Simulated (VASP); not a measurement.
# MgI2 (Cm) in VASP: further runs, part 3 of 3

VASP 6.6.1. Earlier steps stand in the parts before.

**4. Electric field gradients, r2SCAN (shortest bond scaled by 0.7)**

Contents of POSCAR:

```
MgI2
1.0
    4.1400000000      0.0000000000      0.0000000000
   -2.0700000000      3.5853451717      0.0000000000
    0.0000000000      0.0000000000      6.8800000000
Mg I
1 2
Direct
   -0.1000000000     -0.0500000000      0.0375000000
    0.4333333333      0.7166666667      0.2125000000
    0.6666666667      0.3333333333      0.7500000000
```

Contents of INCAR.step1:

```
SYSTEM = MgI2
PREC = Accurate
ENCUT = 520
ISMEAR = -1
SIGMA = 0.03
LREAL = .FALSE.
LASPH = .TRUE.
NELM = 80
NBANDS = 15
GGA = PE
ALGO = Normal
EDIFF = 1E-4
LWAVE = .TRUE.
LCHARG = .FALSE.
```

Contents of INCAR.step2:

```
SYSTEM = MgI2
PREC = Accurate
ENCUT = 520
EDIFF = 1E-8
ISMEAR = -1
SIGMA = 0.03
LREAL = .FALSE.
LASPH = .TRUE.
NELM = 80
ALGO = Normal
ISIF = 2
LWAVE = .FALSE.
LCHARG = .FALSE.
METAGGA = R2SCAN
LMIXTAU = .TRUE.
LEFG = .TRUE.
NBANDS = 15
ISTART = 1
```

Contents of KPOINTS:

```
Automatic mesh
0
G
  7 7 4
  0 0 0
```

Potentials or basis: VASP PAW PBE potentials, release 64 (Mg, I).

Command:

```sh
cat potpaw_PBE.64/Mg/POTCAR potpaw_PBE.64/I/POTCAR > POTCAR
cp INCAR.step1 INCAR
mpirun -np 1 vasp_std > vasp.out
cp INCAR.step2 INCAR
mpirun -np 1 vasp_std > vasp.out
```

OUTCAR:

```text
SYSTEM = MgI2
   PREC = Accurate
   ENCUT = 520
   EDIFF = 1E-8
   ISMEAR = -1
   LREAL = .FALSE.
   LASPH = .TRUE.
   NELM = 80
   ISIF = 2
   METAGGA = R2SCAN
   ISTART = 1

 ion  position               nearest neighbor table
   1  0.900  0.950  0.038-   2 2.06   3 2.98   3 2.98   2 3.06   2 3.06   3 3.39
   2  0.433  0.717  0.212-   1 2.06   1 3.06   1 3.06
   3  0.667  0.333  0.750-   1 2.98   1 2.98   1 3.39

  LATTYP: Found a hexagonal cell.
 ALAT       =     4.1400000000
 C/A-ratio  =     1.6618357488

  Lattice vectors:

 A1 = (   4.1400000000,   0.0000000000,   0.0000000000)
 A2 = (  -2.0700000000,   3.5853451717,   0.0000000000)
 A3 = (   0.0000000000,   0.0000000000,   6.8800000000)

Analysis of symmetry for initial positions (statically):
=====================================================================
 Subroutine PRICEL returns:
 Original cell was already a primitive cell.

 Routine SETGRP: Setting up the symmetry group for a
 hexagonal supercell.

 Subroutine GETGRP returns: Found  2 space group operations
 (whereof  2 operations were pure point group operations)
 out of a pool of 24 trial point group operations.

The static configuration has the point symmetry C_1h.

Analysis of symmetry for dynamics (positions and initial velocities):
=====================================================================
 Subroutine PRICEL returns:
 Original cell was already a primitive cell.

 Routine SETGRP: Setting up the symmetry group for a
 hexagonal supercell.

 Subroutine GETGRP returns: Found  2 space group operations
 (whereof  2 operations were pure point group operations)
 out of a pool of 24 trial point group operations.

The dynamic configuration has the point symmetry C_1h.

 Subroutine INISYM returns: Found  2 space group operations
 (whereof  2 operations are pure point group operations),
 and found     1 'primitive' translations

----------------------------------------------------------------------------------------

                                     Primitive cell

  volume of cell :     102.1221

  direct lattice vectors                    reciprocal lattice vectors
     4.140000000  0.000000000  0.000000000     0.241545894  0.139456587  0.000000000
    -2.070000000  3.585345172  0.000000000     0.000000000  0.278913174  0.000000000
     0.000000000  0.000000000  6.880000000     0.000000000  0.000000000  0.145348837

  length of vectors
     4.140000000  4.140000000  6.880000000     0.278913174  0.278913174  0.145348837

  position of ions in fractional coordinates (direct lattice)
     0.900000000  0.950000000  0.037500000
     0.433333333  0.716666667  0.212500000
     0.666666667  0.333333333  0.750000000

  ion indices of the primitive-cell ions
   primitive index   ion index
                 1           1
                 2           2
                 3           3

----------------------------------------------------------------------------------------

 KPOINTS: Automatic mesh

[... 84 lines left out ...]
   IALGO  =     38    algorithm
   IMIX   =      4    mixing-type and parameters
     AMIX     =   0.40;   BMIX     =  1.00
     AMIX_MAG =   1.60;   BMIX_MAG =  1.00
  volume/ion in A,a.u.               =      34.04       229.72
  Fermi-wavevector in a.u.,A,eV,Ry     =   0.882555  1.667786 10.597613  0.778903
  Thomas-Fermi vector in A             =   2.003202
   LORBIT       =      0    0 simple, 1 ext, 2 COOP (PROOUT), +10 PAW based schemes
   METAGGA = R2SCAN    functional components
   LHFCALC =     F    Hartree Fock is set to
   AEXX    =    0.0000 exact exchange contribution
   IVDW    =     0    specifies the selected vdW correction
   LEPSILON=     F    determine dielectric tensor
   LRPA    =     F    only Hartree local field effects (RPA)
 non-spin polarized calculation
  energy-cutoff  :      520.00
  volume of cell :      102.12
 maximum number of plane-waves:      2779
   NGX = 15   NGY = 15   NGZ = 25

 number of electron      16.0000001 magnetization

 Free energy of the ion-electron system (eV)
  ---------------------------------------------------
  ext. energy  EPLUGINS =         0.00000000
  ---------------------------------------------------
  free energy    TOTEN  =       -53.98863596 eV

  energy without entropy =      -53.98863596  energy(sigma->0) =      -53.98863596

 E-fermi :   3.3971     XC(G=0):  -8.4958

 val. band max:        2.7728902777   @ k =   0.0000   0.0000   0.0000
 cond. band min:       5.7724728326   @ k =   0.0000   0.4286   0.2500
 fundamental gap:      2.9995825549
 Fermi energy:         3.3970730666

 k-point     1 :       0.0000    0.0000    0.0000
  band No.  band energies     occupation
      1     -11.3644      2.00000
      2      -9.2044      2.00000
      3      -1.6554      2.00000
      4       0.2066      2.00000
      5       0.7521      2.00000
      6       1.9970      2.00000
      7       2.5910      2.00000
      8       2.7729      2.00000
      9       5.9910      0.00000
     10       7.6599      0.00000
     11       8.3256      0.00000
     12       9.6913      0.00000
     13      10.0628      0.00000
     14      11.1268      0.00000
[... 401 lines left out ...]
      2      -8.9826      2.00000
      3      -1.4560      2.00000
      4      -1.0004      2.00000
      5       0.0119      2.00000
      6       0.8981      2.00000
      7       1.6087      2.00000
      8       2.3260      2.00000
      9       6.3048      0.00000
     10       7.8266      0.00000
     11       9.0881      0.00000
     12       9.8788      0.00000
     13      10.4581      0.00000
     14      11.0060      0.00000
     15      11.9082      0.00000

 [... further k-points ...]
[... 5 lines left out ...]
  --------------------------------------------------------------------------------------
  -------------------------------------------------------------------------------------
  Total       11.5152975      4.3517197      8.0276534      6.2038404     -5.6379556     -9.7652137
  in kB      180.6616592     68.2734329    125.9445694     97.3310591    -88.4529818   -153.2048734
  external PRESSURE =     124.9598871 kB  Pullay stress =       0.0000000 kB

 VOLUME and BASIS-vectors are now :
 -----------------------------------------------------------------------------
  energy-cutoff  :      520.00
  volume of cell :      102.12
      direct lattice vectors                 reciprocal lattice vectors
     4.140000000  0.000000000  0.000000000     0.241545894  0.139456587  0.000000000
    -2.070000000  3.585345172  0.000000000     0.000000000  0.278913174  0.000000000
     0.000000000  0.000000000  6.880000000     0.000000000  0.000000000  0.145348837

 POSITION                                       TOTAL-FORCE (eV/Angst)
 -----------------------------------------------------------------------------------
      1.75950      3.40608      0.25800         7.870208      4.543867     -7.721942
      0.31050      2.56950      1.46200        -7.985976     -4.610705      7.297048
      2.07000      1.19512      5.16000         0.115768      0.066838      0.424894
 -----------------------------------------------------------------------------------
    total drift:                               -0.000433     -0.000250      0.000652

  FREE ENERGIE OF THE ION-ELECTRON SYSTEM (eV)
  ---------------------------------------------------
  free  energy   TOTEN  =       -53.9886359626 eV

  energy  without entropy=      -53.9886359625  energy(sigma->0) =      -53.98863596

 Electric field gradients (V/A^2)
---------------------------------------------------------------------
 ion       V_xx      V_yy      V_zz      V_xy      V_xz      V_yz
---------------------------------------------------------------------
   1      -9.393    14.626    -5.233   -20.801    34.750    20.063
   2      81.026   108.967  -189.993   -24.198   142.132    82.060
   3     -50.534   -20.466    70.999   -26.040    57.591    33.250
---------------------------------------------------------------------

 Electric field gradients after diagonalization (V/A^2)
 (convention: |V_zz| > |V_xx| > |V_yy|)
----------------------------------------------------------------------
 ion       V_xx      V_yy      V_zz     asymmetry (V_yy - V_xx)/ V_zz
----------------------------------------------------------------------
   1      27.614    26.635   -54.249       0.018
   2     146.987   122.938  -269.925       0.089
   3     -92.599    -5.431    98.030       0.889
----------------------------------------------------------------------

           NMR quadrupolar parameters

 Cq : quadrupolar parameter    Cq=e*Q*V_zz/h
 eta: asymmetry parameters     (V_yy - V_xx)/ V_zz
 Q  : nuclear electric quadrupole moment in mb (millibarn)
----------------------------------------------------------------------
 ion       Cq(MHz)       eta       Q (mb)
----------------------------------------------------------------------
   1      -0.131       0.018       1.000
   2      -0.653       0.089       1.000
   3       0.237       0.889       1.000
----------------------------------------------------------------------
```

Wall time 6.6 min (1 thread of Intel Xeon Platinum 8488C (Sapphire Rapids), shared host); peak memory 0.29 GiB.

Results:

```
Free energy                             : -53.9886 eV
Pressure                                : 12.5 GPa
Largest force                           : 11.925 eV/Å
Band gap on the k mesh                  : 3.00 eV (least direct gap 3.22 eV)
Largest electric field gradient by atom : Mg -54.2; I -269.9, +98.0 V/Å²
```

Forces in eV/Å, atoms in the order of the input:
```
Mg   7.870  4.544 -7.722
I   -7.986 -4.611  7.297
I    0.116  0.067  0.425
```

Electric field gradients, principal values (V/Å²):
```tsv
atom	least	middle	greatest (by size)
1 Mg	26.635	27.614	-54.249
2 I	122.938	146.987	-269.925
3 I	-5.431	-92.599	98.030
```

Caveat: the cell differs from its parent crystal (shortest bond scaled by 0.7); the stress differs along the axes, from 7 to 18 GPa; without QUAD_EFG the Cq values of the log hold for a quadrupole moment of 1 mb, not for the nuclei; the PAW data sets were made with another functional, which shifts forces and pressure a little; spin-orbit coupling is left out, which moves the levels of the heavy elements. A k mesh can miss the band edges.

**5. Electric field gradients, r2SCAN (shortest bond scaled by 0.58)**

Contents of POSCAR:

```
MgI2
1.0
    4.1400000000      0.0000000000      0.0000000000
   -2.0700000000      3.5853451717      0.0000000000
    0.0000000000      0.0000000000      6.8800000000
Mg I
1 2
Direct
   -0.1400000000     -0.0700000000      0.0525000000
    0.4733333333      0.7366666667      0.1975000000
    0.6666666667      0.3333333333      0.7500000000
```

Contents of INCAR.step1:

```
SYSTEM = MgI2
  PREC = Accurate
  ENCUT = 520
  ISMEAR = -1
  SIGMA = 0.03
  LREAL = .False.
  LASPH = .True.
  NELM = 100
  NBANDS = 15
  GGA = PE
  ALGO = Normal
  EDIFF = 1E-4
  LWAVE = .True.
  LCHARG = .False.
```

Contents of INCAR.step2:

```
SYSTEM = MgI2
  PREC = Accurate
  ENCUT = 520
  EDIFF = 1E-8
  ISMEAR = -1
  SIGMA = 0.03
  LREAL = .False.
  LASPH = .True.
  NELM = 100
  ALGO = Normal
  ISIF = 2
  LWAVE = .False.
  LCHARG = .False.
  METAGGA = R2SCAN
  LMIXTAU = .True.
  LEFG = .True.
  NBANDS = 15
  ISTART = 1
```

Contents of KPOINTS:

```
Automatic mesh
0
Gamma
  7 7 4
  0 0 0
```

Potentials or basis: VASP PAW PBE potentials, release 64 (Mg, I).

Command:

```sh
cat potpaw_PBE.64/Mg/POTCAR potpaw_PBE.64/I/POTCAR > POTCAR
cp INCAR.step1 INCAR
mpirun -np 1 vasp_std > vasp.out
cp INCAR.step2 INCAR
mpirun -np 1 vasp_std > vasp.out
```

OUTCAR:

```text
SYSTEM = MgI2
   PREC = Accurate
   ENCUT = 520
   EDIFF = 1E-8
   ISMEAR = -1
   LREAL = .False.
   LASPH = .True.
   NELM = 100
   ISIF = 2
   METAGGA = R2SCAN
   ISTART = 1

 ion  position               nearest neighbor table
   1  0.860  0.930  0.053-   2 1.71   3 3.02   3 3.02   2 3.18   2 3.18   3 3.56
   2  0.473  0.737  0.197-   1 1.71   1 3.18   1 3.18
   3  0.667  0.333  0.750-   1 3.02   1 3.02   1 3.56

 -----------------------------------------------------------------------------
|                                                                             |
|           W    W    AA    RRRRR   N    N  II  N    N   GGGG   !!!           |
|           W    W   A  A   R    R  NN   N  II  NN   N  G    G  !!!           |
|           W    W  A    A  R    R  N N  N  II  N N  N  G       !!!           |
|           W WW W  AAAAAA  RRRRR   N  N N  II  N  N N  G  GGG   !            |
|           WW  WW  A    A  R   R   N   NN  II  N   NN  G    G                |
|           W    W  A    A  R    R  N    N  II  N    N   GGGG   !!!           |
|                                                                             |
|     The distance between some ions is very small. Please check the          |
|     nearest-neighbor list in the OUTCAR file.                               |
|     I HOPE YOU KNOW WHAT YOU ARE DOING!                                     |
|                                                                             |
 -----------------------------------------------------------------------------

  LATTYP: Found a hexagonal cell.
 ALAT       =     4.1400000000
 C/A-ratio  =     1.6618357488

  Lattice vectors:

 A1 = (   4.1400000000,   0.0000000000,   0.0000000000)
[... 618 lines left out ...]

------------------------ aborting loop because EDIFF is reached ----------------------------------------

  FORCE on cell =-STRESS in cart. coord.  units (eV):
  Direction    XX          YY          ZZ          XY          YZ          ZX
  --------------------------------------------------------------------------------------
  -------------------------------------------------------------------------------------
  Total       31.1346312     11.0699577     21.1642583     17.3765170    -14.9812625    -25.9482965
  in kB      488.4662432    173.6747933    332.0426594    272.6173925   -235.0386278   -407.0986688
  external PRESSURE =     331.3945653 kB  Pullay stress =       0.0000000 kB

 VOLUME and BASIS-vectors are now :
 -----------------------------------------------------------------------------
  energy-cutoff  :      520.00
  volume of cell :      102.12
      direct lattice vectors                 reciprocal lattice vectors
     4.140000000  0.000000000  0.000000000     0.241545894  0.139456587  0.000000000
    -2.070000000  3.585345172  0.000000000     0.000000000  0.278913174  0.000000000
     0.000000000  0.000000000  6.880000000     0.000000000  0.000000000  0.145348837

 POSITION                                       TOTAL-FORCE (eV/Angst)
 -----------------------------------------------------------------------------------
      1.63530      3.33437      0.36120        25.386649     14.656989    -22.623037
      0.43470      2.64120      1.35880       -25.604077    -14.782521     22.225104
      2.07000      1.19512      5.16000         0.217428      0.125532      0.397933
 -----------------------------------------------------------------------------------
    total drift:                                0.000112      0.000066     -0.000062

  FREE ENERGIE OF THE ION-ELECTRON SYSTEM (eV)
  ---------------------------------------------------
  free  energy   TOTEN  =       -46.0991080844 eV

  energy  without entropy=      -46.0991080844  energy(sigma->0) =      -46.09910808

 Electric field gradients (V/A^2)
---------------------------------------------------------------------
 ion       V_xx      V_yy      V_zz      V_xy      V_xz      V_yz
---------------------------------------------------------------------
   1     -15.025    25.388   -10.364   -34.999    58.823    33.962
   2      86.964   147.180  -234.144   -52.148   213.407   123.211
   3     -63.939   -33.026    96.965   -26.772    82.343    47.541
---------------------------------------------------------------------

 Electric field gradients after diagonalization (V/A^2)
 (convention: |V_zz| > |V_xx| > |V_yy|)
----------------------------------------------------------------------
 ion       V_xx      V_yy      V_zz     asymmetry (V_yy - V_xx)/ V_zz
----------------------------------------------------------------------
   1      46.254    45.595   -91.849       0.007
   2     197.528   177.287  -374.815       0.054
   3    -120.894   -17.569   138.463       0.746
----------------------------------------------------------------------

           NMR quadrupolar parameters

 Cq : quadrupolar parameter    Cq=e*Q*V_zz/h
 eta: asymmetry parameters     (V_yy - V_xx)/ V_zz
 Q  : nuclear electric quadrupole moment in mb (millibarn)
----------------------------------------------------------------------
 ion       Cq(MHz)       eta       Q (mb)
----------------------------------------------------------------------
   1      -0.222       0.007       1.000
   2      -0.906       0.054       1.000
   3       0.335       0.746       1.000
----------------------------------------------------------------------
```

OSZICAR.step1:

```text
N       E                     dE             d eps       ncg     rms          rms(c)
DAV:   1     0.897082805475E+02    0.89708E+02   -0.56163E+03  1800   0.831E+02
DAV:   2     0.875649531036E+01   -0.80952E+02   -0.73510E+02  2498   0.138E+02
DAV:   3     0.250167903840E+01   -0.62548E+01   -0.62297E+01  2486   0.432E+01
DAV:   4     0.237755689466E+01   -0.12412E+00   -0.12411E+00  2577   0.732E+00
DAV:   5     0.237657038194E+01   -0.98651E-03   -0.98650E-03  2550   0.617E-01    0.441E+00
DAV:   6     0.284277637427E+01    0.46621E+00   -0.27315E-01  2276   0.279E+00    0.271E+00
DAV:   7     0.300651819231E+01    0.16374E+00   -0.28963E-01  2437   0.287E+00    0.118E+00
DAV:   8     0.301348425272E+01    0.69661E-02   -0.32669E-02  2409   0.104E+00    0.340E-01
DAV:   9     0.301358692547E+01    0.10267E-03   -0.26759E-03  2521   0.309E-01    0.177E-01
DAV:  10     0.301362067900E+01    0.33754E-04   -0.33694E-04  2311   0.105E-01
   1 F= 0.30136207E+01 E0= 0.30136207E+01  d E =-.236953E-10
```

Run time: 6.8 min. Hardware: 1 thread of Intel Xeon Platinum 8488C (Sapphire Rapids), shared host; peak memory 0.29 GiB.

What came out:

```
Free energy                             : -46.0991 eV
Pressure                                : 33.1 GPa
Largest force                           : 37.029 eV/Å
Band gap on the k mesh                  : 2.42 eV (least direct gap 2.57 eV)
Largest electric field gradient by atom : Mg -91.8; I -374.8, +138.5 V/Å²
```

Forces in eV/Å, atoms in the order of the input:
```
Mg   25.387  14.657 -22.623
I   -25.604 -14.783  22.225
I     0.217   0.126   0.398
```

Levels at points of the mesh, in eV from the valence-band top:
```csv
k point,band 6,band 7,band 8,band 9,band 10,band 11
"(0.00, 0.00, 0.00)",-1.08,-0.23,0.00,2.57,4.77,5.04
"(0.00, 0.00, 0.50)",-2.11,-0.29,-0.01,2.75,5.02,5.36
```

Electric field gradients, principal values (V/Å²):
| atom | least | middle | greatest (by size) |
| --- | --- | --- | --- |
| 1 Mg | 45.595 | 46.254 | -91.849 |
| 2 I | 177.287 | 197.528 | -374.815 |
| 3 I | -17.569 | -120.894 | 138.463 |

Caveat: the cell differs from its parent crystal (shortest bond scaled by 0.58); atoms lie so close that the PAW spheres overlap strongly, which falsifies energies and pressures; the stress differs along the axes, from 17 to 49 GPa; without QUAD_EFG the Cq values of the log hold for a quadrupole moment of 1 mb, not for the nuclei; the PAW data sets were made with another functional, which shifts forces and pressure a little; spin-orbit coupling is left out, which moves the levels of the heavy elements. A k mesh can miss the band edges.

**6. Summary**

```csv
cell,gap on the mesh (eV),pressure (GPa),largest force (eV/Å)
"as given, shortest bond scaled by 1.1",3.62,-0.1,0.80
"as given, shortest bond scaled by 0.94",4.04,0.6,0.58
"as given, shortest bond scaled by 0.7",3.00,12.5,11.93
"as given, shortest bond scaled by 0.58",2.42,33.1,37.03
```

Alike in all rows: task electric field gradients; level r2SCAN; potentials or basis VASP PAW PBE potentials, release 64 (Mg, I); no spin polarisation; k mesh 7 × 7 × 4; cutoff (eV) 520; smearing fermi-dirac 0.03 eV.

Caveats: the PAW data sets were made with another functional, which shifts forces and pressure a little; spin-orbit coupling is left out, which moves the levels of the heavy elements; the stress differs along the axes, from 7 to 18 GPa (at least some runs); atoms lie so close that the PAW spheres overlap strongly, which falsifies energies and pressures (at least some runs); the stress differs along the axes, from 17 to 49 GPa (at least some runs).

Total energies depend on the potentials used, so only differences within one code and one set of settings carry meaning.
